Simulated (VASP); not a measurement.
Set up this calculation in VASP 6.6.1, as the native input.

* Task: single point
* Functional: PBE
* Dispersion: D3(BJ)
* Potentials or basis: VASP PAW PBE potentials, release 64 (Si, Ni)
* Cutoff: 520 eV
* k mesh: 9 × 9 × 1
* Occupations: gaussian, width 0.1 eV
* Spin: no spin polarisation
* Dipole correction: yes
* Further INCAR settings: ALGO = Normal; EDIFF = 1e-06; NBANDS = 27; NELMDL = -8

The structure of Si2Ni lies in POSCAR:

```
Si2Ni
1.0
    3.8050033461      0.0000000000      0.0000000000
   -1.9025016731      3.2952295592      0.0000000000
    0.0000000000      0.0000000000     21.9577178808
Si Ni
4 2
Direct
    0.0000000000      0.0000000000      0.1821682937
    0.3333333333      0.6666666667      0.2529127180
    0.6666666667      0.3333333333      0.3239192411
    0.0000000000      0.0000000000      0.3897362161
    0.6666666667      0.3333333333      0.2175405058
    0.3333333333      0.6666666667      0.3579573807
```

One way to write it, as run:

INCAR

```
SYSTEM = Si2Ni
PREC = Accurate
ENCUT = 520
EDIFF = 1E-6
ISMEAR = 0
SIGMA = 0.1
LREAL = .FALSE.
LASPH = .TRUE.
NELM = 120
ALGO = Normal
ISIF = 2
LWAVE = .FALSE.
LCHARG = .FALSE.
LDIPOL = .TRUE.
IDIPOL = 3
DIPOL = 0.5 0.5 0.287
GGA = PE
IVDW = 12
NBANDS = 27
GGA_COMPAT = .FALSE.
NELMDL = -8
```

KPOINTS

```
Automatic mesh
0
G
  9 9 1
  0 0 0
```

Potentials or basis: VASP PAW PBE potentials, release 64 (Si, Ni).

Run with:

```console
$ cat potpaw_PBE.64/Si/POTCAR potpaw_PBE.64/Ni/POTCAR > POTCAR
$ mpirun -np 1 vasp_std > vasp.out
```

It gave:

| Item | Value |
| --- | --- |
| Largest force | 0.577 eV/Å |
| Band gap on the k mesh | zero (bands 18 and 19 overlap by 2.08 eV) |
| Dispersion energy per atom | -0.302 eV |

Wall time 4.3 min on 1 thread of Intel Xeon 8481C, on a shared host, peak memory 0.4 GiB.
